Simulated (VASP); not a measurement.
# WS2 (l.b) in VASP: single point with LDA

Aim: the single point of WS2 (l.b) with LDA.

Program: VASP 6.6.1. These are calculated values, not measurements. Logs are shortened: lines on timing, memory, paths and dates and some standing lists are left out, and cuts for length are marked.

## 1. The cell of the first run

The cell holds a slab with vacuum, 3 atoms: a = 3.123 Å, b = 3.123 Å, c = 24.260 Å, α = 90.00°, β = 90.00°, γ = 120.00°.

## 2. Single point, LDA

File INCAR:

```
SYSTEM = WS2
PREC = Accurate ; ENCUT = 400
EDIFF = 1E-6 ; ISMEAR = 0
SIGMA = 0.04 ; LREAL = .False.
LASPH = .True. ; NELM = 120
ALGO = Normal ; ISIF = 2
LWAVE = .False. ; LCHARG = .False.
LDIPOL = .True. ; IDIPOL = 3
DIPOL = 0.5 0.5 0.625 ; NBANDS = 20
GGA_COMPAT = .False. ; NELMDL = -8
```

File KPOINTS:

```
regular mesh
0
Gamma
  12 12 1
  0 0 0
```

File POSCAR:

```
WS2
1.0
    3.1229413423      0.0000000000      0.0000000000
   -1.5614706712      2.7045465370      0.0000000000
    0.0000000000      0.0000000000     24.2600000000
S W
2 1
Direct
    0.3333333333      0.6666666667      0.5600874043
    0.3333333333      0.6666666667      0.6889150634
    0.6666666667      0.3333333333      0.6245566433
```

Potentials or basis: VASP PAW LDA potentials, release 64 (S, W_sv).

On the command line:

```bash
$ cat potpaw_LDA.64/S/POTCAR potpaw_LDA.64/W_sv/POTCAR > POTCAR
$ mpirun -np 1 vasp_std > vasp.out
```

OUTCAR:

```text
SYSTEM = WS2
   PREC = Accurate
   ENCUT = 400
   EDIFF = 1E-6
   ISMEAR = 0
   LREAL = .False.
   LASPH = .True.
   NELM = 120
   ISIF = 2
   NELMDL = -8

 ion  position               nearest neighbor table
   1  0.333  0.667  0.560-   3 2.39   3 2.39   3 2.39
   2  0.333  0.667  0.689-   3 2.39   3 2.39   3 2.39
   3  0.667  0.333  0.625-   2 2.39   2 2.39   2 2.39   1 2.39   1 2.39   1 2.39

  LATTYP: Found a hexagonal cell.
 ALAT       =     3.1229413423
 C/A-ratio  =     7.7683175381

  Lattice vectors:

 A1 = (   3.1229413423,   0.0000000000,   0.0000000000)
 A2 = (  -1.5614706712,   2.7045465370,   0.0000000000)
 A3 = (   0.0000000000,   0.0000000000,  24.2600000000)

Analysis of symmetry for initial positions (statically):
=====================================================================
 Subroutine PRICEL returns:
 Original cell was already a primitive cell.

 Routine SETGRP: Setting up the symmetry group for a
 hexagonal supercell.

 Subroutine GETGRP returns: Found  6 space group operations
 (whereof  6 operations were pure point group operations)
 out of a pool of 24 trial point group operations.

The static configuration has the point symmetry C_3v.

Analysis of symmetry for dynamics (positions and initial velocities):
=====================================================================
 Subroutine PRICEL returns:
 Original cell was already a primitive cell.

 Routine SETGRP: Setting up the symmetry group for a
 hexagonal supercell.

 Subroutine GETGRP returns: Found  6 space group operations
 (whereof  6 operations were pure point group operations)
 out of a pool of 24 trial point group operations.

The dynamic configuration has the point symmetry C_3v.

 Subroutine INISYM returns: Found  6 space group operations
 (whereof  6 operations are pure point group operations),
 and found     1 'primitive' translations

----------------------------------------------------------------------------------------

                                     Primitive cell

  volume of cell :     204.9034

  direct lattice vectors                    reciprocal lattice vectors
     3.122941342  0.000000000  0.000000000     0.320210946  0.184873876  0.000000000
    -1.561470671  2.704546537  0.000000000     0.000000000  0.369747751  0.000000000
     0.000000000  0.000000000 24.260000000     0.000000000  0.000000000  0.041220115

  length of vectors
     3.122941342  3.122941342 24.260000000     0.369747751  0.369747751  0.041220115

  position of ions in fractional coordinates (direct lattice)
     0.333333333  0.666666667  0.560087404
     0.333333333  0.666666667  0.688915063
     0.666666667  0.333333333  0.624556643

  ion indices of the primitive-cell ions
   primitive index   ion index
                 1           1
                 2           2
                 3           3

----------------------------------------------------------------------------------------

 KPOINTS: regular mesh

Automatic generation of k-mesh.
 Grid dimensions read from file:
 generate k-points for:   12   12    1

 Generating k-lattice:

  Cartesian coordinates                     Fractional coordinates (reciprocal lattice)
     0.026684245  0.015406156  0.000000000     0.083333333  0.000000000  0.000000000
     0.000000000  0.030812313  0.000000000     0.000000000  0.083333333  0.000000000
     0.000000000  0.000000000  0.041220115     0.000000000  0.000000000  1.000000000

  Length of vectors
     0.030812313  0.030812313  0.041220115

  Shift w.r.t. Gamma in fractional coordinates (k-lattice)
     0.000000000  0.000000000  0.000000000

 Subroutine IBZKPT returns following result:
 ===========================================

 Found     19 irreducible k-points:

 Following reciprocal coordinates:
            Coordinates               Weight
  0.000000  0.000000  0.000000      1.000000
  0.083333  0.000000  0.000000      6.000000
  0.166667 -0.000000  0.000000      6.000000
  0.250000  0.000000  0.000000      6.000000
  0.333333 -0.000000  0.000000      6.000000
  0.416667  0.000000  0.000000      6.000000
[... 11 lines left out ...]
  0.333333  0.250000  0.000000     12.000000
  0.333333  0.333333  0.000000      2.000000
   k-points           NKPTS =     19   k-points in BZ     NKDIM =     19   number of bands    NBANDS=     20
   number of dos      NEDOS =    301   number of ions     NIONS =      3
   total plane-waves  NPLWV =  64000
   dimension x,y,z NGX =    20 NGY =   20 NGZ =  160
   dimension x,y,z NGXF=    40 NGYF=   40 NGZF=  320
   ions per type =               2   1
   NGX,Y,Z   is equivalent  to a cutoff of  10.65, 10.65, 10.96 a.u.
   NGXF,Y,Z  is equivalent  to a cutoff of  21.29, 21.29, 21.93 a.u.
 SYSTEM =  WS2
   PREC   = accura    normal or accurate (medium, high low for compatibility)
   ISTART =      0    job   : 0-new  1-cont  2-samecut
   ICHARG =      2    charge: 1-file 2-atom 10-const
   ISPIN  =      1    spin polarized calculation?
   LNONCOLLINEAR =      F non collinear calculations
   LSORBIT =      F    spin-orbit coupling
   LASPH  =      T    aspherical Exc in radial PAW
   ENCUT  =  400.0 eV  29.40 Ry    5.42 a.u.   5.09  5.09 39.56*2*pi/ulx,y,z
   NELM   =    120;   NELMIN=  2; NELMDL= -8     # of ELM steps
   EDIFF  = 0.1E-05   stopping-criterion for ELM
   LREAL  =      F    real-space projection
   EDIFFG = 0.1E-04   stopping-criterion for IOM
   NSW    =      0    number of steps for IOM
   IBRION =     -1    ionic relax: 0-MD 1-quasi-New 2-CG
   NFREE  =      0    steps in history (QN), initial steepest desc. (CG)
   ISIF   =      2    stress and relaxation
   ISYM   =      2    0-nonsym 1-usesym 2-fastsym
   POTIM  = 0.5000    time-step for ionic-motion
   TEBEG  =    0.0;   TEEND  =   0.0 temperature during run
   PSTRESS=    0.0 pullay stress
   NELECT =      26.0000    total number of electrons
   NUPDOWN=      -1.0000    fix difference up-down
   EMIN   =  10.00;   EMAX   =-10.00  energy-range for DOS
   EFERMI =   0.00;   METHOD = LEGACY
   ISMEAR =     0;   SIGMA  =   0.04  broadening in eV -4-tet -1-fermi 0-gaus
   EFERMI_NEDOS =   21; number of points for ismear=-14 and -15
   IALGO  =     38    algorithm
   IMIX   =      4    mixing-type and parameters
     AMIX     =   0.40;   BMIX     =  1.00
     AMIX_MAG =   1.60;   BMIX_MAG =  1.00
  volume/ion in A,a.u.               =      68.30       460.92
  Fermi-wavevector in a.u.,A,eV,Ry     =   0.822652  1.554587  9.207833  0.676757
  Thomas-Fermi vector in A             =   1.934025
   LORBIT       =      0    0 simple, 1 ext, 2 COOP (PROOUT), +10 PAW based schemes
   GGA     = CA    functional components
   LHFCALC =     F    Hartree Fock is set to
   AEXX    =    0.0000 exact exchange contribution
   IVDW    =     0    specifies the selected vdW correction
   LEPSILON=     F    determine dielectric tensor
   LRPA    =     F    only Hartree local field effects (RPA)
 non-spin polarized calculation
 Gauss-broadening in eV      SIGMA  =   0.04
  energy-cutoff  :      400.00
  volume of cell :      204.90
 maximum number of plane-waves:      3755
   NGX = 11   NGY = 11   NGZ = 79

 dipolmoment           0.000000      0.000000     -0.000017 electrons x Angstroem

 number of electron      25.9999999 magnetization

 dipolmoment           0.000000      0.000000      0.000083 electrons x Angstroem

 Free energy of the ion-electron system (eV)
  ---------------------------------------------------
  ext. energy  EPLUGINS =         0.00000000
  ---------------------------------------------------
  free energy    TOTEN  =       -26.15124789 eV

  energy without entropy =      -26.15124789  energy(sigma->0) =      -26.15124789

 E-fermi :  -2.4861     XC(G=0):  -3.3114

 val. band max:       -2.6593719481   @ k =   0.3333   0.3333   0.0000
 cond. band min:      -0.6451346598   @ k =   0.3333   0.3333   0.0000
 fundamental gap:      2.0142372882
 Fermi energy:        -2.4861180172

 k-point     1 :       0.0000    0.0000    0.0000
  band No.  band energies     occupation
      1     -76.1023      2.00000
      2     -40.6680      2.00000
      3     -40.4406      2.00000
      4     -40.4406      2.00000
      5     -17.5667      2.00000
      6     -15.8341      2.00000
[... 12 lines left out ...]
     19       2.8868      0.00000
     20       3.1734      0.00000

 k-point     2 :       0.0833    0.0000    0.0000
  band No.  band energies     occupation
      1     -76.1007      2.00000
      2     -40.6627      2.00000
      3     -40.4694      2.00000
      4     -40.4472      2.00000
      5     -17.4416      2.00000
      6     -15.7892      2.00000
[... 12 lines left out ...]
     19       3.0294      0.00000
     20       3.4930      0.00000

 k-point     3 :       0.1667   -0.0000    0.0000
  band No.  band energies     occupation
      1     -76.0965      2.00000
      2     -40.6483      2.00000
      3     -40.5476      2.00000
      4     -40.4653      2.00000
      5     -17.0851      2.00000
      6     -15.6613      2.00000
[... 12 lines left out ...]
     19       3.4408      0.00000
     20       3.9947      0.00000

 k-point     4 :       0.2500    0.0000    0.0000
  band No.  band energies     occupation
      1     -76.0908      2.00000
      2     -40.6527      2.00000
      3     -40.6287      2.00000
      4     -40.4899      2.00000
      5     -16.5537      2.00000
      6     -15.4731      2.00000
[... 314 lines left out ...]
 k-point    18 :       0.3333    0.2500    0.0000
  band No.  band energies     occupation
      1     -76.0772      2.00000
      2     -40.7858      2.00000
      3     -40.6606      2.00000
      4     -40.5819      2.00000
      5     -14.9601      2.00000
      6     -14.8874      2.00000
[... 12 lines left out ...]
     19       5.2577      0.00000
     20       6.4950      0.00000

 k-point    19 :       0.3333    0.3333    0.0000
  band No.  band energies     occupation
      1     -76.0764      2.00000
      2     -40.7525      2.00000
      3     -40.7114      2.00000
      4     -40.5793      2.00000
      5     -14.8544      2.00000
      6     -14.8384      2.00000
[... 12 lines left out ...]
     19       4.6149      0.00000
     20       6.6512      0.00000

------------------------ aborting loop because EDIFF is reached ----------------------------------------

 vacuum level on the upper side and lower side of the slab       (xc-potential included)        -0.007        -0.009

  FORCE on cell =-STRESS in cart. coord.  units (eV):
  Direction    XX          YY          ZZ          XY          YZ          ZX
  --------------------------------------------------------------------------------------
  -------------------------------------------------------------------------------------
  Total        0.1842810      0.1842810      0.0457052     -0.0000000     -0.0000000      0.0000000
  in kB        1.4409274      1.4409274      0.3573778     -0.0000000     -0.0000000      0.0000000
  external PRESSURE =       1.0797442 kB  Pullay stress =       0.0000000 kB

 VOLUME and BASIS-vectors are now :
 -----------------------------------------------------------------------------
  energy-cutoff  :      400.00
  volume of cell :      204.90
      direct lattice vectors                 reciprocal lattice vectors
     3.122941342  0.000000000  0.000000000     0.320210946  0.184873876  0.000000000
    -1.561470671  2.704546537  0.000000000     0.000000000  0.369747751  0.000000000
     0.000000000  0.000000000 24.260000000     0.000000000  0.000000000  0.041220115

 POSITION                                       TOTAL-FORCE (eV/Angst)
 -----------------------------------------------------------------------------------
     -0.00000      1.80303     13.58772        -0.000000      0.000000     -0.000392
     -0.00000      1.80303     16.71308         0.000000      0.000000      0.046436
      1.56147      0.90152     15.15174         0.000000     -0.000000     -0.046044
 -----------------------------------------------------------------------------------
    total drift:                               -0.000001      0.000000     -0.000677

  FREE ENERGIE OF THE ION-ELECTRON SYSTEM (eV)
  ---------------------------------------------------
  free  energy   TOTEN  =       -26.1512478888 eV

  energy  without entropy=      -26.1512478888  energy(sigma->0) =      -26.15124789

 vacuum level on the upper side and lower side of the slab         3.262         3.260
```

Wall time 65 s (1 thread of Intel Xeon Platinum 8488C (Sapphire Rapids), shared host); peak memory 0.21 GiB.

Results:

```
Free energy            : -26.1512 eV
Largest force          : 0.046 eV/Å
Band gap on the k mesh : 2.01 eV, direct
```

Forces on the atoms (eV/Å):
```
S    0.000  0.000  0.000
S    0.000  0.000  0.046
W    0.000  0.000 -0.046
```

Caveat: spin-orbit coupling is left out, which moves the levels of the heavy elements.
